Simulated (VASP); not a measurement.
# Be (Im-3m) in VASP: notebook, part 2 of 2

VASP 6.6.1. Earlier steps stand in the parts before.

**3. Single point, PBEsol**

This run uses another cell than the first one, of 7.74 Å³/atom.

INCAR reads:

```
SYSTEM = Be
PREC     = Accurate       ! precision mode
ENCUT    = 600            ! plane-wave cutoff, eV
EDIFF    = 1E-6           ! SCF threshold, eV
ISMEAR   = -1             ! smearing method
SIGMA    = 0.05           ! smearing width, eV
LREAL    = .False.        ! projectors in reciprocal space
LASPH    = .True.         ! aspherical terms in the spheres
NELM     = 120            ! most SCF steps
ALGO     = Normal         ! electronic algorithm
ISIF     = 2              ! what is computed and relaxed
LWAVE    = .False.        ! write WAVECAR
LCHARG   = .False.        ! write CHGCAR
GGA      = PS             ! functional
NBANDS   = 7              ! bands
GGA_COMPAT= .False.
```

KPOINTS reads:

```
Automatic mesh
0
Gamma
  26 26 26
  0 0 0
```

POSCAR reads:

```
Be
1.0
   -1.2463569388      1.2463569388      1.2463569388
    1.2463569388     -1.2463569388      1.2463569388
    1.2463569388      1.2463569388     -1.2463569388
Be
1
Direct
    0.0000000000      0.0000000000      0.0000000000
```

Potentials or basis: VASP PAW PBE potentials, release 64 (Be).

Command:

```console
cat potpaw_PBE.64/Be/POTCAR > POTCAR
mpirun -np 1 vasp_std > vasp.out
```

Run time: 19 s. Hardware: 1 thread of Intel Xeon 8481C, shared host; peak memory 0.14 GiB.

The run converged. Its results:

```yaml
Free_energy: -3.9019 eV
Pressure: 0.4 GPa
Band_gap_on_the_k_mesh: zero (bands 1 and 2 overlap by 5.36 eV)
```

Levels at points of the mesh, in eV from the Fermi level:
| k point | band 1 | band 2 | band 3 | band 4 | band 5 | band 6 |
| --- | --- | --- | --- | --- | --- | --- |
| (0.00, 0.00, 0.00) | -12.31 | 19.62 | 19.62 | 19.62 | 31.04 | 31.04 |
| (0.50, 0.00, 0.00) | -5.29 | 0.45 | 12.40 | 15.64 | 20.59 | 26.58 |
| (0.50, 0.50, 0.50) | 4.01 | 4.01 | 4.01 | 9.89 | 9.89 | 18.75 |

Caveat: the PAW data sets were made with another functional, which shifts forces and pressure a little.

**4. Single point, PBEsol**

This run uses another cell than the first one, of 7.63 Å³/atom.

INCAR reads:

```
PREC     = Accurate       # precision mode
ENCUT    = 600            # plane-wave cutoff, eV
EDIFF    = 1E-6           # SCF threshold, eV
ISMEAR   = -1             # smearing method
SIGMA    = 0.05           # smearing width, eV
LREAL    = False          # projectors in reciprocal space
LASPH    = True           # aspherical terms in the spheres
NELM     = 120            # most SCF steps
ALGO     = Normal         # electronic algorithm
ISIF     = 2              # what is computed and relaxed
LWAVE    = False          # write WAVECAR
LCHARG   = False          # write CHGCAR
GGA      = PS             # functional
NBANDS   = 7              # bands
GGA_COMPAT= False
```

KPOINTS reads:

```
regular mesh
0
Gamma
  26 26 26
```

POSCAR reads:

```
Be
1.0
   -1.2400937329      1.2400937329      1.2400937329
    1.2400937329     -1.2400937329      1.2400937329
    1.2400937329      1.2400937329     -1.2400937329
Be
1
Direct
    0.0000000000      0.0000000000      0.0000000000
```

Potentials or basis: VASP PAW PBE potentials, release 64 (Be).

Command:

```console
cat potpaw_PBE.64/Be/POTCAR > POTCAR
mpirun -np 1 vasp_std > vasp.out
```

OUTCAR:

```text
PREC = Accurate
   ENCUT = 600
   EDIFF = 1E-6
   ISMEAR = -1
   LREAL = False
   LASPH = True
   NELM = 120
   ISIF = 2
   GGA = PS

 ion  position               nearest neighbor table
   1  0.000  0.000  0.000-

  LATTYP: Found a body centered cubic cell.
 ALAT       =     2.4801874658

  Lattice vectors:

 A1 = (  -1.2400937329,   1.2400937329,   1.2400937329)
 A2 = (   1.2400937329,  -1.2400937329,   1.2400937329)
[... 417 lines left out ...]
      5      30.0423      0.00000
      6      34.8269      0.00000
      7      43.5700      0.00000

 [... further k-points ...]

------------------------ aborting loop because EDIFF is reached ----------------------------------------

  FORCE on cell =-STRESS in cart. coord.  units (eV):
  Direction    XX          YY          ZZ          XY          YZ          ZX
  --------------------------------------------------------------------------------------
  -------------------------------------------------------------------------------------
  Total        0.1110649      0.1110649      0.1110649     -0.0000000      0.0000000      0.0000000
  in kB       23.3272597     23.3272597     23.3272597     -0.0000000      0.0000000      0.0000000
  external PRESSURE =      23.3272597 kB  Pullay stress =       0.0000000 kB

 VOLUME and BASIS-vectors are now :
 -----------------------------------------------------------------------------
  energy-cutoff  :      600.00
  volume of cell :        7.63
      direct lattice vectors                 reciprocal lattice vectors
    -1.240093733  1.240093733  1.240093733     0.000000000  0.403195328  0.403195328
     1.240093733 -1.240093733  1.240093733     0.403195328  0.000000000  0.403195328
     1.240093733  1.240093733 -1.240093733     0.403195328  0.403195328  0.000000000

 POSITION                                       TOTAL-FORCE (eV/Angst)
 -----------------------------------------------------------------------------------
      0.00000      0.00000      0.00000         0.000000     -0.000000      0.000000
 -----------------------------------------------------------------------------------
    total drift:                                0.000000     -0.000000     -0.000000

  FREE ENERGIE OF THE ION-ELECTRON SYSTEM (eV)
  ---------------------------------------------------
  free  energy   TOTEN  =        -3.9009232106 eV

  energy  without entropy=       -3.9003521064  energy(sigma->0) =       -3.90063766
```

OSZICAR:

```text
N       E                     dE             d eps       ncg     rms          rms(c)
DAV:   1    -0.216266569230E+01   -0.21627E+01   -0.12199E+03  7595   0.263E+02
DAV:   2    -0.391243185995E+01   -0.17498E+01   -0.16751E+01  9863   0.302E+01
DAV:   3    -0.391532417628E+01   -0.28923E-02   -0.28923E-02  8071   0.113E+00
DAV:   4    -0.391532475176E+01   -0.57548E-06   -0.57659E-06 10745   0.166E-02
DAV:   5    -0.391532475322E+01   -0.14576E-08   -0.75105E-10  8204   0.791E-05    0.832E-01
DAV:   6    -0.390495916265E+01    0.10366E-01   -0.83246E-04  7791   0.332E-01    0.508E-01
DAV:   7    -0.390093311396E+01    0.40260E-02   -0.87922E-04  7462   0.338E-01    0.167E-02
DAV:   8    -0.390092263884E+01    0.10475E-04   -0.21888E-06  8694   0.147E-02    0.384E-03
DAV:   9    -0.390092321064E+01   -0.57181E-06   -0.19010E-07  7336   0.251E-03
   1 F= -.39009232E+01 E0= -.39006377E+01  d E =-.571104E-03
```

Run time: 13 s. Hardware: 1 thread of Intel Xeon 8481C, shared host; peak memory 0.14 GiB.

Results:

| Item | Value |
| --- | --- |
| Free energy | -3.9009 eV |
| Pressure | 2.3 GPa |
| Band gap on the k mesh | zero (bands 1 and 2 overlap by 5.42 eV) |

Caveat: the PAW data sets were made with another functional, which shifts forces and pressure a little.

**5. Summary**

```csv
cell,gap on the mesh (eV),pressure (GPa)
"a = 2.169 Å, angles 109.5°, 1 atom",none,-1.5
"a = 2.159 Å, angles 109.5°, 1 atom",none,0.4
"a = 2.148 Å, angles 109.5°, 1 atom",none,2.3
```

Alike in all rows: task single point; level PBEsol; potentials or basis VASP PAW PBE potentials, release 64 (Be); no spin polarisation; k mesh 26 × 26 × 26; cutoff (eV) 600; smearing fermi-dirac 0.05 eV.

Caveats: the PAW data sets were made with another functional, which shifts forces and pressure a little.

Total energies depend on the potentials used, so only differences within one code and one set of settings carry meaning.
